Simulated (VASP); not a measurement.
# Mg2NCl (R-3m) in VASP: a series of runs

Mg2NCl is run at these levels: PBE; tasks: single point.

All numbers are computed with VASP 6.6.1; they aren't measurements. Logs are shortened: lines on timing, memory, paths and dates and some standing lists are left out, and cuts for length are marked.

## 1. The cell of the first run

It takes space group R-3m (No. 166, trigonal). The conventional cell has a = 3.125 Å, b = 3.125 Å, c = 20.336 Å, α = 90.00°, β = 90.00°, γ = 120.00°. Mg (site symmetry 3m) has 3 N at 2.14 Å and 3 Cl at 2.88 Å and 3 Mg at 2.91 Å within 3.0 Å. N (site symmetry -3m) has 6 Mg at 2.14 Å within 2.8 Å. Within 3.9 Å of Cl (site symmetry -3m) lie 6 Mg at 2.88 Å and 6 Cl at 3.13 Å and 6 N at 3.84 Å.

## 2. Single point, PBE

File INCAR:

```
SYSTEM = Mg2NCl
  PREC = Accurate
  ENCUT = 840
  EDIFF = 1E-6
  ISMEAR = 0
  SIGMA = 0.05
  LREAL = .FALSE.
  LASPH = .TRUE.
  NELM = 120
  ALGO = Normal
  ISIF = 2
  LWAVE = .FALSE.
  LCHARG = .FALSE.
  GGA = PE
  NBANDS = 24
  GGA_COMPAT = .FALSE.
```

File KPOINTS:

```
Automatic mesh
0
G
  12 12 12
  0 0 0
```

File POSCAR:

```
Mg2NCl
1.0
    1.5627471177      0.9022524691      6.7788211651
   -1.5627471177      0.9022524691      6.7788211651
    0.0000000000     -1.8045049382      6.7788211650
Mg N Cl
2 1 1
Direct
    0.2228150000      0.2228150000      0.2228150000
    0.7771850000      0.7771850000      0.7771850000
    0.5000000000      0.5000000000      0.5000000000
    0.0000000000      0.0000000000      0.0000000000
```

Potentials or basis: VASP PAW PBE potentials, release 64 (Mg_sv, N, Cl).

Command:

```sh
$ cat potpaw_PBE.64/Mg_sv/POTCAR potpaw_PBE.64/N/POTCAR potpaw_PBE.64/Cl/POTCAR > POTCAR
$ mpirun -np 1 vasp_std > vasp.out
```

OUTCAR:

```text
SYSTEM = Mg2NCl
   PREC = Accurate
   ENCUT = 840
   EDIFF = 1E-6
   ISMEAR = 0
   LREAL = .FALSE.
   LASPH = .TRUE.
   NELM = 120
   ISIF = 2
   GGA = PE

 ion  position               nearest neighbor table
   1  0.223  0.223  0.223-
   2  0.777  0.777  0.777-
   3  0.500  0.500  0.500-
   4  0.000  0.000  0.000-

  LATTYP: Found a trigonal (rhomboedric) cell.
 ALAT       =     7.0148880576
 COS(alpha) =     0.9007419089

  Lattice vectors:

 A1 = (   1.5627471177,   0.9022524691,   6.7788211651)
 A2 = (  -1.5627471177,   0.9022524691,   6.7788211651)
 A3 = (   0.0000000000,  -1.8045049382,   6.7788211650)

Analysis of symmetry for initial positions (statically):
=====================================================================
 Subroutine PRICEL returns:
 Original cell was already a primitive cell.

 Routine SETGRP: Setting up the symmetry group for a
 trigonal (rhombohedral) supercell.

 Subroutine GETGRP returns: Found 12 space group operations
 (whereof 12 operations were pure point group operations)
 out of a pool of 12 trial point group operations.

The static configuration has the point symmetry D_3d.

Analysis of symmetry for dynamics (positions and initial velocities):
=====================================================================
 Subroutine PRICEL returns:
 Original cell was already a primitive cell.

 Routine SETGRP: Setting up the symmetry group for a
 trigonal (rhombohedral) supercell.

 Subroutine GETGRP returns: Found 12 space group operations
 (whereof 12 operations were pure point group operations)
 out of a pool of 12 trial point group operations.

The dynamic configuration has the point symmetry D_3d.

 Subroutine INISYM returns: Found 12 space group operations
 (whereof 12 operations are pure point group operations),
 and found     1 'primitive' translations

----------------------------------------------------------------------------------------

                                     Primitive cell

  volume of cell :      57.3485

  direct lattice vectors                    reciprocal lattice vectors
     1.562747118  0.902252469  6.778821165     0.319949398  0.184722871  0.049172758
    -1.562747118  0.902252469  6.778821165    -0.319949398  0.184722871  0.049172758
     0.000000000 -1.804504938  6.778821165     0.000000000 -0.369445742  0.049172758

  length of vectors
     7.014888058  7.014888058  7.014888057     0.372703792  0.372703792  0.372703792

  position of ions in fractional coordinates (direct lattice)
     0.222815000  0.222815000  0.222815000
     0.777185000  0.777185000  0.777185000
     0.500000000  0.500000000  0.500000000
     0.000000000  0.000000000  0.000000000

  ion indices of the primitive-cell ions
   primitive index   ion index
                 1           1
                 2           2
                 3           3
                 4           4

----------------------------------------------------------------------------------------

 KPOINTS: Automatic mesh

Automatic generation of k-mesh.
 Grid dimensions read from file:
 generate k-points for:   12   12   12

 Generating k-lattice:

  Cartesian coordinates                     Fractional coordinates (reciprocal lattice)
     0.026662450  0.015393573  0.004097730     0.083333333 -0.000000000 -0.000000000
    -0.026662450  0.015393573  0.004097730    -0.000000000  0.083333333 -0.000000000
     0.000000000 -0.030787145  0.004097730     0.000000000  0.000000000  0.083333333

  Length of vectors
     0.031058649  0.031058649  0.031058649

  Shift w.r.t. Gamma in fractional coordinates (k-lattice)
     0.000000000  0.000000000  0.000000000

 Subroutine IBZKPT returns following result:
 ===========================================

 Found    189 irreducible k-points:

 Following reciprocal coordinates:
            Coordinates               Weight
  0.000000  0.000000  0.000000      1.000000
  0.083333  0.000000 -0.000000      6.000000
  0.166667  0.000000  0.000000      6.000000
  0.250000  0.000000 -0.000000      6.000000
  0.333333  0.000000 -0.000000      6.000000
  0.416667  0.000000 -0.000000      6.000000
[... 16 lines left out ...]
  0.500000  0.166667 -0.000000     12.000000
 -0.416667  0.166667  0.000000     12.000000
 [... further k-points ...]
   k-points           NKPTS =    189   k-points in BZ     NKDIM =    189   number of bands    NBANDS=     24
   number of dos      NEDOS =    301   number of ions     NIONS =      4
   total plane-waves  NPLWV = 343000
   dimension x,y,z NGX =    70 NGY =   70 NGZ =   70
   dimension x,y,z NGXF=   140 NGYF=  140 NGZF=  140
   ions per type =               2   1   1
   NGX,Y,Z   is equivalent  to a cutoff of  16.59, 16.59, 16.59 a.u.
   NGXF,Y,Z  is equivalent  to a cutoff of  33.18, 33.18, 33.18 a.u.
 SYSTEM =  Mg2NCl
   PREC   = accura    normal or accurate (medium, high low for compatibility)
   ISTART =      0    job   : 0-new  1-cont  2-samecut
   ICHARG =      2    charge: 1-file 2-atom 10-const
   ISPIN  =      1    spin polarized calculation?
   LNONCOLLINEAR =      F non collinear calculations
   LSORBIT =      F    spin-orbit coupling
   LASPH  =      T    aspherical Exc in radial PAW
   ENCUT  =  840.0 eV  61.74 Ry    7.86 a.u.  16.58 16.58 16.58*2*pi/ulx,y,z
   NELM   =    120;   NELMIN=  2; NELMDL= -5     # of ELM steps
   EDIFF  = 0.1E-05   stopping-criterion for ELM
   LREAL  =      F    real-space projection
   EDIFFG = 0.1E-04   stopping-criterion for IOM
   NSW    =      0    number of steps for IOM
   IBRION =     -1    ionic relax: 0-MD 1-quasi-New 2-CG
   NFREE  =      0    steps in history (QN), initial steepest desc. (CG)
   ISIF   =      2    stress and relaxation
   ISYM   =      2    0-nonsym 1-usesym 2-fastsym
   POTIM  = 0.5000    time-step for ionic-motion
   TEBEG  =    0.0;   TEEND  =   0.0 temperature during run
   PSTRESS=    0.0 pullay stress
   NELECT =      32.0000    total number of electrons
   NUPDOWN=      -1.0000    fix difference up-down
   EMIN   =  10.00;   EMAX   =-10.00  energy-range for DOS
   EFERMI =   0.00;   METHOD = LEGACY
   ISMEAR =     0;   SIGMA  =   0.05  broadening in eV -4-tet -1-fermi 0-gaus
   EFERMI_NEDOS =   21; number of points for ismear=-14 and -15
   IALGO  =     38    algorithm
   IMIX   =      4    mixing-type and parameters
     AMIX     =   0.40;   BMIX     =  1.00
     AMIX_MAG =   1.60;   BMIX_MAG =  1.00
  volume/ion in A,a.u.               =      14.34        96.75
  Fermi-wavevector in a.u.,A,eV,Ry     =   1.347775  2.546926 24.714951  1.816498
  Thomas-Fermi vector in A             =   2.475498
   LORBIT       =      0    0 simple, 1 ext, 2 COOP (PROOUT), +10 PAW based schemes
   GGA     = PE    functional components
   LHFCALC =     F    Hartree Fock is set to
   AEXX    =    0.0000 exact exchange contribution
   IVDW    =     0    specifies the selected vdW correction
   LEPSILON=     F    determine dielectric tensor
   LRPA    =     F    only Hartree local field effects (RPA)
 non-spin polarized calculation
 Gauss-broadening in eV      SIGMA  =   0.05
  energy-cutoff  :      840.00
  volume of cell :       57.35
 maximum number of plane-waves:      3215
 NGX is ok and might be reduce to    70

 number of electron      31.9999997 magnetization

 Free energy of the ion-electron system (eV)
  ---------------------------------------------------
  ext. energy  EPLUGINS =         0.00000000
  ---------------------------------------------------
  free energy    TOTEN  =       -17.10618958 eV

  energy without entropy =      -17.10618958  energy(sigma->0) =      -17.10618958

 E-fermi :   4.6434     XC(G=0): -10.1226

 val. band max:        4.3904251834   @ k =   0.0000   0.0000   0.0000
 cond. band min:       4.8293748940   @ k =   0.0000   0.0000   0.0000
 fundamental gap:      0.4389497106
 Fermi energy:         4.6434280341

 k-point     1 :       0.0000    0.0000    0.0000
  band No.  band energies     occupation
      1     -70.5604      2.00000
      2     -70.5551      2.00000
      3     -37.3474      2.00000
      4     -37.3039      2.00000
      5     -37.2947      2.00000
      6     -37.2947      2.00000
[... 16 lines left out ...]
     23      15.9070      0.00000
     24      15.9073      0.00000

 k-point     2 :       0.0833    0.0000   -0.0000
  band No.  band energies     occupation
      1     -70.5601      2.00000
      2     -70.5549      2.00000
      3     -37.3466      2.00000
      4     -37.3053      2.00000
      5     -37.2959      2.00000
      6     -37.2955      2.00000
[... 16 lines left out ...]
     23      15.4065      0.00000
     24      15.8445      0.00000

 k-point     3 :       0.1667    0.0000    0.0000
  band No.  band energies     occupation
      1     -70.5593      2.00000
      2     -70.5546      2.00000
      3     -37.3446      2.00000
      4     -37.3101      2.00000
      5     -37.2985      2.00000
      6     -37.2977      2.00000
[... 16 lines left out ...]
     23      15.5269      0.00000
     24      16.0624      0.00000

 k-point     4 :       0.2500    0.0000   -0.0000
  band No.  band energies     occupation
      1     -70.5582      2.00000
      2     -70.5543      2.00000
      3     -37.3421      2.00000
      4     -37.3182      2.00000
      5     -37.3026      2.00000
      6     -37.3005      2.00000
[... 16 lines left out ...]
     23      15.0736      0.00000
     24      15.9542      0.00000

 k-point     5 :       0.3333    0.0000   -0.0000
  band No.  band energies     occupation
      1     -70.5570      2.00000
      2     -70.5541      2.00000
      3     -37.3399      2.00000
      4     -37.3269      2.00000
      5     -37.3081      2.00000
      6     -37.3033      2.00000
[... 16 lines left out ...]
     23      14.6550      0.00000
     24      16.1570      0.00000

 k-point     6 :       0.4167    0.0000   -0.0000
  band No.  band energies     occupation
      1     -70.5560      2.00000
      2     -70.5539      2.00000
      3     -37.3388      2.00000
      4     -37.3337      2.00000
      5     -37.3107      2.00000
      6     -37.3053      2.00000
[... 16 lines left out ...]
     23      14.3778      0.00000
     24      16.2911      0.00000
[... 379 lines left out ...]
 k-point    21 :       0.3333    0.1667   -0.0000
  band No.  band energies     occupation
      1     -70.5576      2.00000
      2     -70.5542      2.00000
      3     -37.3407      2.00000
      4     -37.3199      2.00000
      5     -37.3098      2.00000
      6     -37.3007      2.00000
[... 16 lines left out ...]
     23      14.9112      0.00000
     24      15.2523      0.00000

 k-point    22 :       0.4167    0.1667    0.0000
  band No.  band energies     occupation
      1     -70.5565      2.00000
      2     -70.5539      2.00000
      3     -37.3387      2.00000
      4     -37.3259      2.00000
      5     -37.3145      2.00000
      6     -37.3035      2.00000
[... 16 lines left out ...]
     23      15.1537      0.00000
     24      15.7117      0.00000

 k-point    23 :       0.5000    0.1667   -0.0000
  band No.  band energies     occupation
      1     -70.5556      2.00000
      2     -70.5539      2.00000
      3     -37.3371      2.00000
      4     -37.3312      2.00000
      5     -37.3158      2.00000
      6     -37.3075      2.00000
[... 16 lines left out ...]
     23      15.2504      0.00000
     24      15.5105      0.00000

 k-point    24 :      -0.4167    0.1667    0.0000
  band No.  band energies     occupation
      1     -70.5553      2.00000
      2     -70.5540      2.00000
      3     -37.3351      2.00000
      4     -37.3348      2.00000
      5     -37.3156      2.00000
      6     -37.3096      2.00000
[... 16 lines left out ...]
     23      14.9808      0.00000
     24      15.6032      0.00000

 [... further k-points ...]

------------------------ aborting loop because EDIFF is reached ----------------------------------------

  FORCE on cell =-STRESS in cart. coord.  units (eV):
  Direction    XX          YY          ZZ          XY          YZ          ZX
  --------------------------------------------------------------------------------------
  -------------------------------------------------------------------------------------
  Total        5.0112385      5.0112385     -7.0782201      0.0000000      0.0000000      0.0000000
  in kB      140.0017420    140.0017420   -197.7481503      0.0000000      0.0000000      0.0000000
  external PRESSURE =      27.4184445 kB  Pullay stress =       0.0000000 kB

 VOLUME and BASIS-vectors are now :
 -----------------------------------------------------------------------------
  energy-cutoff  :      840.00
  volume of cell :       57.35
      direct lattice vectors                 reciprocal lattice vectors
     1.562747118  0.902252469  6.778821165     0.319949398  0.184722871  0.049172758
    -1.562747118  0.902252469  6.778821165    -0.319949398  0.184722871  0.049172758
     0.000000000 -1.804504938  6.778821165     0.000000000 -0.369445742  0.049172758

 POSITION                                       TOTAL-FORCE (eV/Angst)
 -----------------------------------------------------------------------------------
      0.00000      0.00000      4.53127         0.000000      0.000000     -0.782684
      0.00000      0.00000     15.80519         0.000000     -0.000000      0.782684
      0.00000      0.00000     10.16823        -0.000000      0.000000     -0.000000
      0.00000      0.00000      0.00000         0.000000     -0.000000     -0.000000
 -----------------------------------------------------------------------------------
    total drift:                               -0.000000      0.000000     -0.000000

  FREE ENERGIE OF THE ION-ELECTRON SYSTEM (eV)
  ---------------------------------------------------
  free  energy   TOTEN  =       -17.1061895849 eV

  energy  without entropy=      -17.1061895849  energy(sigma->0) =      -17.10618958
```

It took 28 min on 1 thread of AMD EPYC 9R45 (Zen 5), shared host; peak memory 0.97 GiB.

Results:

| Property | Result |
| --- | --- |
| Free energy | -17.1062 eV |
| Pressure | 2.7 GPa |
| Largest force | 0.783 eV/Å |
| Band gap on the k mesh | 0.44 eV |

Forces in eV/Å, atoms in the order of the input:
```
Mg   0.000  0.000 -0.783
Mg   0.000  0.000  0.783
N    0.000  0.000  0.000
Cl   0.000  0.000  0.000
```

Caveat: the stress differs along the axes, from -20 to 14 GPa; semilocal functionals underestimate gaps, and a narrow one can read as zero.

## 3. Single point, PBE

INCAR is that of step 2.

KPOINTS is that of step 2.

POSCAR is that of step 2.

Potentials or basis: VASP PAW PBE potentials, release 64 (Mg_sv, N, Cl).

Command:

```sh
$ cat potpaw_PBE.64/Mg_sv/POTCAR potpaw_PBE.64/N/POTCAR potpaw_PBE.64/Cl/POTCAR > POTCAR
$ mpirun -np 1 vasp_std > vasp.out
```

Run time: 47 min. Hardware: 1 thread of Intel Xeon Platinum 8375C at 2.90GHz (Ice Lake), shared host; peak memory 1 GiB.

The run converged. Its results:

```yaml
Free_energy: -17.1062 eV
Pressure: 2.7 GPa
Largest_force: 0.783 eV/Å
Band_gap_on_the_k_mesh: 0.44 eV
```

Forces on the atoms (eV/Å):
```
Mg   0.000  0.000 -0.783
Mg   0.000  0.000  0.783
N    0.000  0.000  0.000
Cl   0.000  0.000  0.000
```

Stress tensor (GPa, compression positive):
```
 14.00   0.00   0.00
  0.00  14.00   0.00
  0.00   0.00 -19.77
```

Levels at points of the mesh, in eV from the valence-band top:
| k point | band 12 | band 13 | band 14 | band 15 | band 16 | band 17 | band 18 | band 19 | band 20 | band 21 |
| --- | --- | --- | --- | --- | --- | --- | --- | --- | --- | --- |
| (0.00, 0.00, 0.00) | -2.72 | -1.64 | -1.64 | 0.00 | 0.00 | 0.44 | 6.22 | 6.35 | 8.11 | 10.77 |
| (0.50, 0.00, 0.00) | -4.74 | -4.49 | -2.67 | -2.42 | -0.88 | 3.49 | 4.57 | 4.99 | 5.71 | 6.72 |
| (0.50, 0.50, 0.00) | -5.24 | -3.83 | -2.68 | -2.00 | -0.86 | 2.27 | 2.79 | 5.92 | 7.41 | 7.89 |
| (0.50, 0.50, 0.50) | -4.28 | -1.64 | -1.64 | -0.01 | -0.01 | 3.36 | 3.44 | 7.34 | 7.41 | 10.84 |

Caveat: the stress differs along the axes, from -20 to 14 GPa; semilocal functionals underestimate gaps, and a narrow one can read as zero. A k mesh can miss the band edges.
